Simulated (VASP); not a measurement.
Here is a VASP 6.6.1 calculation.

The input INCAR:

```
PREC = Accurate ; ENCUT = 500
EDIFF = 1E-6 ; ISMEAR = -1
SIGMA = 0.1 ; LREAL = F
LASPH = T ; NELM = 120
ALGO = Normal ; ISIF = 2
LWAVE = F ; LCHARG = T
GGA = CA ; LELF = T
LVHAR = T ; NBANDS = 12
GGA_COMPAT = F
```

The input KPOINTS:

```
Automatic mesh
0
Gamma
  10 10 10
```

The input POSCAR:

```
Ti
1.0
    2.6747804574     -0.0000000148     -0.0000000257
   -0.8915934718      2.5218072044     -0.0000000257
   -0.8915934718     -1.2609035652      2.1839491238
Ti
1
Direct
    0.0000000000      0.0000000000      0.0000000000
```

Potentials or basis: VASP PAW LDA potentials, release 64 (Ti_sv).

Launch:

```sh
$ cat potpaw_LDA.64/Ti_sv/POTCAR > POTCAR
$ mpirun -np 1 vasp_std > vasp.out
```

Q: What does it give for the band gap on the k mesh?

A: Zero (bands 6 and 7 overlap by 1.80 eV).

Q: What does it give for the pressure?

A: 9.7 GPa.

Caveat: the cell stands under pressure.

Cost: the LDA single point behind this took 7.5 s (wall time) on one MPI rank of AMD EPYC 7R43 (Zen 3). The host was shared with other jobs.
